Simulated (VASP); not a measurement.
# Ga3BSb2 (P-3m1) in VASP: further runs

Runs on Ga3BSb2. Level: PBE. Tasks: single point, relaxation of cell and atoms.

All numbers are computed with VASP 6.6.1; they aren't measurements. Logs are shortened: lines on timing, memory, paths and dates and some standing lists are left out, and cuts for length are marked.

## (1) The cell of the first run

Symmetry: P-3m1, No. 164, trigonal system. The conventional cell has a = 5.091 Å, b = 5.091 Å, c = 6.072 Å, α = 90.00°, β = 90.00°, γ = 120.00°. Ga (site symmetry 3m) has 5 Sb at 2.95 to 3.07 Å and 3 B at 3.25 Å and 6 Ga at 3.37 to 4.04 Å within 4.1 Å. Ga (site symmetry -3m) has 2 B at 3.04 Å and 6 Sb at 3.26 Å and 6 Ga at 3.37 Å within 4.0 Å. B (site symmetry -3m) has 8 Ga at 3.04 to 3.25 Å and 6 Sb at 3.36 Å within 4.0 Å. Sb (site symmetry 3m) has 8 Ga at 2.95 to 3.26 Å and 3 B at 3.36 Å within 3.9 Å.

The cell was generated, and may not be a known phase.

## (2) Single point, PBE

INCAR reads:

```
PREC = Accurate
ENCUT = 520
EDIFF = 1E-7
ISMEAR = 0
SIGMA = 0.1
LREAL = False
LASPH = True
NELM = 60
ALGO = Normal
ISIF = 2
LWAVE = False
LCHARG = False
GGA = PE
NBANDS = 35
```

KPOINTS reads:

```
regular mesh
0
Gamma
  6 6 4
```

POSCAR reads:

```
Ga3BSb2
1.0
    5.0912440800      0.0000000000      0.0000000000
   -2.5456220400      4.4091467100      0.0000000000
    0.0000000000      0.0000000000      6.0718647600
Ga B Sb
3 1 2
Direct
    0.3333333300      0.6666666700      0.7282968800
    0.6666666700      0.3333333300      0.2717031200
    0.0000000000      0.0000000000      0.0000000000
    0.0000000000      0.0000000000      0.5000000000
    0.3333333300      0.6666666700      0.2335130600
    0.6666666700      0.3333333300      0.7664869400
```

Potentials or basis: VASP PAW PBE potentials, release 64 (Ga_d, B, Sb).

Run with:

```bash
$ cat potpaw_PBE.64/Ga_d/POTCAR potpaw_PBE.64/B/POTCAR potpaw_PBE.64/Sb/POTCAR > POTCAR
$ mpirun -np 1 vasp_std > vasp.out
```

OUTCAR:

```text
PREC = Accurate
   ENCUT = 520
   EDIFF = 1E-7
   ISMEAR = 0
   LREAL = False
   LASPH = True
   NELM = 60
   ISIF = 2
   GGA = PE

 ion  position               nearest neighbor table
   1  0.333  0.667  0.728-   6 2.95   6 2.95   6 2.95   5 3.00   5 3.07
   2  0.667  0.333  0.272-   5 2.95   5 2.95   5 2.95   6 3.00   6 3.07
   3  0.000  0.000  0.000-   5 3.26   6 3.26   5 3.26   6 3.26   6 3.26   5 3.26
   4  0.000  0.000  0.500-
   5  0.333  0.667  0.234-   2 2.95   2 2.95   2 2.95   1 3.00   1 3.07   3 3.26   3 3.26   3 3.26

   6  0.667  0.333  0.766-   1 2.95   1 2.95   1 2.95   2 3.00   2 3.07   3 3.26   3 3.26   3 3.26

  LATTYP: Found a hexagonal cell.
 ALAT       =     5.0912440800
 C/A-ratio  =     1.1926092453

  Lattice vectors:

 A1 = (   5.0912440800,   0.0000000000,   0.0000000000)
 A2 = (  -2.5456220400,   4.4091467100,   0.0000000000)
 A3 = (   0.0000000000,   0.0000000000,   6.0718647600)

Analysis of symmetry for initial positions (statically):
=====================================================================
 Subroutine PRICEL returns:
 Original cell was already a primitive cell.

 Routine SETGRP: Setting up the symmetry group for a
 hexagonal supercell.

 Subroutine GETGRP returns: Found 12 space group operations
 (whereof 12 operations were pure point group operations)
 out of a pool of 24 trial point group operations.

The static configuration has the point symmetry D_3d.

Analysis of symmetry for dynamics (positions and initial velocities):
=====================================================================
 Subroutine PRICEL returns:
 Original cell was already a primitive cell.

 Routine SETGRP: Setting up the symmetry group for a
 hexagonal supercell.

 Subroutine GETGRP returns: Found 12 space group operations
 (whereof 12 operations were pure point group operations)
 out of a pool of 24 trial point group operations.

The dynamic configuration has the point symmetry D_3d.

 Subroutine INISYM returns: Found 12 space group operations
 (whereof 12 operations are pure point group operations),
 and found     1 'primitive' translations

----------------------------------------------------------------------------------------

                                     Primitive cell

  volume of cell :     136.3015

  direct lattice vectors                    reciprocal lattice vectors
     5.091244080  0.000000000  0.000000000     0.196415647  0.113400627  0.000000000
    -2.545622040  4.409146710  0.000000000     0.000000000  0.226801253  0.000000000
     0.000000000  0.000000000  6.071864760     0.000000000  0.000000000  0.164694050

  length of vectors
     5.091244080  5.091244080  6.071864760     0.226801253  0.226801253  0.164694050

  position of ions in fractional coordinates (direct lattice)
     0.333333330  0.666666670  0.728296880
     0.666666670  0.333333330  0.271703120
     0.000000000  0.000000000  0.000000000
     0.000000000  0.000000000  0.500000000
     0.333333330  0.666666670  0.233513060
     0.666666670  0.333333330  0.766486940

  ion indices of the primitive-cell ions
   primitive index   ion index
                 1           1
                 2           2
                 3           3
                 4           4
                 5           5
                 6           6

----------------------------------------------------------------------------------------

 KPOINTS: regular mesh

Automatic generation of k-mesh.
 Grid dimensions read from file:
 generate k-points for:    6    6    4

 Generating k-lattice:

  Cartesian coordinates                     Fractional coordinates (reciprocal lattice)
     0.032735941  0.018900104  0.000000000     0.166666667  0.000000000  0.000000000
     0.000000000  0.037800209  0.000000000     0.000000000  0.166666667  0.000000000
     0.000000000  0.000000000  0.041173513     0.000000000  0.000000000  0.250000000

  Length of vectors
     0.037800209  0.037800209  0.041173513

  Shift w.r.t. Gamma in fractional coordinates (k-lattice)
     0.000000000  0.000000000  0.000000000

 Subroutine IBZKPT returns following result:
 ===========================================

 Found     24 irreducible k-points:

 Following reciprocal coordinates:
            Coordinates               Weight
  0.000000  0.000000  0.000000      1.000000
  0.166667  0.000000  0.000000      6.000000
  0.333333  0.000000  0.000000      6.000000
  0.500000  0.000000  0.000000      3.000000
  0.166667  0.166667  0.000000      6.000000
  0.333333  0.166667  0.000000     12.000000
[... 16 lines left out ...]
  0.333333  0.166667  0.500000     12.000000
  0.333333  0.333333  0.500000      2.000000
   k-points           NKPTS =     24   k-points in BZ     NKDIM =     24   number of bands    NBANDS=     35
   number of dos      NEDOS =    301   number of ions     NIONS =      6
   total plane-waves  NPLWV =  76800
   dimension x,y,z NGX =    40 NGY =   40 NGZ =   48
   dimension x,y,z NGXF=    80 NGYF=   80 NGZF=   96
   ions per type =               3   1   2
   NGX,Y,Z   is equivalent  to a cutoff of  13.06, 13.06, 13.14 a.u.
   NGXF,Y,Z  is equivalent  to a cutoff of  26.12, 26.12, 26.28 a.u.
 SYSTEM =  unknown system
   PREC   = accura    normal or accurate (medium, high low for compatibility)
   ISTART =      0    job   : 0-new  1-cont  2-samecut
   ICHARG =      2    charge: 1-file 2-atom 10-const
   ISPIN  =      1    spin polarized calculation?
   LNONCOLLINEAR =      F non collinear calculations
   LSORBIT =      F    spin-orbit coupling
   LASPH  =      T    aspherical Exc in radial PAW
   ENCUT  =  520.0 eV  38.22 Ry    6.18 a.u.   9.47  9.47 11.29*2*pi/ulx,y,z
   NELM   =     60;   NELMIN=  2; NELMDL= -5     # of ELM steps
   EDIFF  = 0.1E-06   stopping-criterion for ELM
   LREAL  =      F    real-space projection
   EDIFFG = 0.1E-05   stopping-criterion for IOM
   NSW    =      0    number of steps for IOM
   IBRION =     -1    ionic relax: 0-MD 1-quasi-New 2-CG
   NFREE  =      0    steps in history (QN), initial steepest desc. (CG)
   ISIF   =      2    stress and relaxation
   ISYM   =      2    0-nonsym 1-usesym 2-fastsym
   POTIM  = 0.5000    time-step for ionic-motion
   TEBEG  =    0.0;   TEEND  =   0.0 temperature during run
   PSTRESS=    0.0 pullay stress
   NELECT =      52.0000    total number of electrons
   NUPDOWN=      -1.0000    fix difference up-down
   EMIN   =  10.00;   EMAX   =-10.00  energy-range for DOS
   EFERMI =   0.00;   METHOD = LEGACY
   ISMEAR =     0;   SIGMA  =   0.10  broadening in eV -4-tet -1-fermi 0-gaus
   EFERMI_NEDOS =   21; number of points for ismear=-14 and -15
   IALGO  =     38    algorithm
   IMIX   =      4    mixing-type and parameters
     AMIX     =   0.40;   BMIX     =  1.00
     AMIX_MAG =   1.60;   BMIX_MAG =  1.00
  volume/ion in A,a.u.               =      22.72       153.30
  Fermi-wavevector in a.u.,A,eV,Ry     =   1.187342  2.243751 19.181229  1.409781
  Thomas-Fermi vector in A             =   2.323495
   LORBIT       =      0    0 simple, 1 ext, 2 COOP (PROOUT), +10 PAW based schemes
   GGA     = PE    functional components
   LHFCALC =     F    Hartree Fock is set to
   AEXX    =    0.0000 exact exchange contribution
   IVDW    =     0    specifies the selected vdW correction
   LEPSILON=     F    determine dielectric tensor
   LRPA    =     F    only Hartree local field effects (RPA)
 non-spin polarized calculation
 Gauss-broadening in eV      SIGMA  =   0.10
  energy-cutoff  :      520.00
  volume of cell :      136.30
 maximum number of plane-waves:      3695
 NGX is ok and might be reduce to    40

 number of electron      52.0000018 magnetization

 Free energy of the ion-electron system (eV)
  ---------------------------------------------------
  ext. energy  EPLUGINS =         0.00000000
  ---------------------------------------------------
  free energy    TOTEN  =       -19.51491246 eV

  energy without entropy =      -19.49952388  energy(sigma->0) =      -19.50721817

 E-fermi :   5.3669     XC(G=0): -10.0800

 val. band max:        5.3630517782   @ k =   0.1667   0.0000   0.0000
 cond. band min:       5.4574529227   @ k =   0.3333   0.3333   0.2500
 fundamental gap:      0.0944011445
 Fermi energy:         5.3668730783

 k-point     1 :       0.0000    0.0000    0.0000
  band No.  band energies     occupation
      1      -9.4110      2.00000
      2      -9.4110      2.00000
      3      -9.4019      2.00000
      4      -9.3999      2.00000
      5      -9.3999      2.00000
      6      -9.3760      2.00000
[... 27 lines left out ...]
     34       8.4352      0.00000
     35       9.8806      0.00000

 k-point     2 :       0.1667    0.0000    0.0000
  band No.  band energies     occupation
      1      -9.4156      2.00000
      2      -9.4097      2.00000
      3      -9.4058      2.00000
      4      -9.3959      2.00000
      5      -9.3838      2.00000
      6      -9.3796      2.00000
[... 27 lines left out ...]
     34       9.4272      0.00000
     35      10.2823      0.00000

 k-point     3 :       0.3333    0.0000    0.0000
  band No.  band energies     occupation
      1      -9.4236      2.00000
      2      -9.4070      2.00000
      3      -9.3966      2.00000
      4      -9.3847      2.00000
      5      -9.3789      2.00000
      6      -9.3699      2.00000
[... 27 lines left out ...]
     34      10.3960      0.00000
     35      10.7129      0.00000
[... 723 lines left out ...]
 k-point    23 :       0.3333    0.1667    0.5000
  band No.  band energies     occupation
      1      -9.4093      2.00000
      2      -9.4088      2.00000
      3      -9.3898      2.00000
      4      -9.3833      2.00000
      5      -9.3762      2.00000
      6      -9.3690      2.00000
[... 27 lines left out ...]
     34       9.4729      0.00000
     35       9.8688      0.00000

 k-point    24 :       0.3333    0.3333    0.5000
  band No.  band energies     occupation
      1      -9.4065      2.00000
      2      -9.4065      2.00000
      3      -9.3875      2.00000
      4      -9.3875      2.00000
      5      -9.3715      2.00000
      6      -9.3694      2.00000
[... 27 lines left out ...]
     34      10.1304      0.00000
     35      10.1304      0.00000

------------------------ aborting loop because EDIFF is reached ----------------------------------------

  FORCE on cell =-STRESS in cart. coord.  units (eV):
  Direction    XX          YY          ZZ          XY          YZ          ZX
  --------------------------------------------------------------------------------------
  -------------------------------------------------------------------------------------
  Total       -2.5197848     -2.5197848     -3.7685316      0.0000000     -0.0000000      0.0000000
  in kB      -29.6192107    -29.6192107    -44.2978026      0.0000000     -0.0000000      0.0000000
  external PRESSURE =     -34.5120747 kB  Pullay stress =       0.0000000 kB

 VOLUME and BASIS-vectors are now :
 -----------------------------------------------------------------------------
  energy-cutoff  :      520.00
  volume of cell :      136.30
      direct lattice vectors                 reciprocal lattice vectors
     5.091244080  0.000000000  0.000000000     0.196415647  0.113400627  0.000000000
    -2.545622040  4.409146710  0.000000000     0.000000000  0.226801253  0.000000000
     0.000000000  0.000000000  6.071864760     0.000000000  0.000000000  0.164694050

 POSITION                                       TOTAL-FORCE (eV/Angst)
 -----------------------------------------------------------------------------------
     -0.00000      2.93943      4.42212         0.000000     -0.000000     -0.260100
      2.54562      1.46972      1.64974         0.000000      0.000000      0.260100
      0.00000      0.00000      0.00000        -0.000000      0.000000      0.000000
      0.00000      0.00000      3.03593        -0.000000      0.000000      0.000000
     -0.00000      2.93943      1.41786        -0.000000     -0.000000      0.416646
      2.54562      1.46972      4.65401        -0.000000      0.000000     -0.416646
 -----------------------------------------------------------------------------------
    total drift:                               -0.000000     -0.000000     -0.000000

  FREE ENERGIE OF THE ION-ELECTRON SYSTEM (eV)
  ---------------------------------------------------
  free  energy   TOTEN  =       -19.5149124553 eV

  energy  without entropy=      -19.4995238779  energy(sigma->0) =      -19.50721817
```

Wall time 74 s (1 thread of Intel Xeon 6975P-C (Granite Rapids), shared host); peak memory 0.32 GiB.

Results:

```yaml
Free_energy: -19.5149 eV
Pressure: -3.5 GPa
Largest_force: 0.417 eV/Å
Band_gap_on_the_k_mesh: zero (bands 26 and 27 overlap by 1.23 eV)
```

Forces in eV/Å, atoms in the order of the input:
```
Ga   0.000  0.000 -0.260
Ga   0.000  0.000  0.260
Ga   0.000  0.000  0.000
B    0.000  0.000  0.000
Sb   0.000  0.000  0.417
Sb   0.000  0.000 -0.417
```

Caveat: the cell stands under tension; spin-orbit coupling is left out, which moves the levels of the heavy elements.

## (3) Single point, PBE

This run uses another cell than the first one, of 20.81 Å³/atom.

INCAR reads:

```
SYSTEM = Ga3BSb2
PREC = Accurate
ENCUT = 520
EDIFF = 1E-6
ISMEAR = 0
SIGMA = 0.1
LREAL = .FALSE.
LASPH = .TRUE.
NELM = 100
ALGO = Normal
ISIF = 2
LWAVE = .FALSE.
LCHARG = .TRUE.
GGA = PE
LELF = .TRUE.
LVHAR = .TRUE.
NBANDS = 35
```

KPOINTS reads:

```
regular mesh
0
G
  6 6 4
  0 0 0
```

POSCAR reads:

```
Ga3BSb2
1.0
    5.1099190710      0.0000000000      0.0000000000
   -2.5549595355      4.4253197268      0.0000000000
    0.0000000000      0.0000000000      5.5226408383
Ga B Sb
3 1 2
Direct
    0.3333333333      0.6666666667      0.7633419502
    0.6666666667      0.3333333333      0.2366580498
    0.0000000000      0.0000000000      0.0000000000
    0.0000000000      0.0000000000      0.5000000000
    0.3333333333      0.6666666667      0.2715115758
    0.6666666667      0.3333333333      0.7284884242
```

Potentials or basis: VASP PAW PBE potentials, release 64 (Ga_d, B, Sb).

Run with:

```bash
$ cat potpaw_PBE.64/Ga_d/POTCAR potpaw_PBE.64/B/POTCAR potpaw_PBE.64/Sb/POTCAR > POTCAR
$ mpirun -np 1 vasp_std > vasp.out
```

Wall time 53 s (1 thread of Intel Xeon 6975P-C (Granite Rapids), shared host); peak memory 0.3 GiB.

Results (log left out):

- Free energy: -19.8271 eV
- Pressure: 0.0 GPa
- Largest force: 0.010 eV/Å
- Band gap on the k mesh: zero (bands 26 and 27 overlap by 2.11 eV)

Forces in eV/Å, atoms in the order of the input:
```
Ga   0.000  0.000  0.001
Ga   0.000  0.000 -0.001
Ga   0.000  0.000  0.000
B    0.000  0.000  0.000
Sb   0.000  0.000  0.010
Sb   0.000  0.000 -0.010
```

Stress tensor (GPa, compression positive):
```
-0.07  0.00  0.00
 0.00 -0.07  0.00
 0.00  0.00  0.12
```

Levels at points of the mesh, in eV from the Fermi level:
```tsv
k point	band 24	band 25	band 26	band 27	band 28	band 29
(0.00, 0.00, 0.00)	-2.44	-1.22	-1.18	-0.75	-0.34	0.35
(0.50, 0.00, 0.00)	-1.96	-1.59	-0.89	0.85	0.93	1.08
(0.00, 0.00, 0.50)	-2.14	-2.14	-1.02	-1.02	-0.65	-0.65
(0.50, 0.00, 0.50)	0.38	0.73	1.09	1.77	1.88	2.32
```

Caveat: spin-orbit coupling is left out, which moves the levels of the heavy elements.

[end of part 1 of 2]

The gap in the log of VASP goes by the Fermi energy; the results here count the filled bands.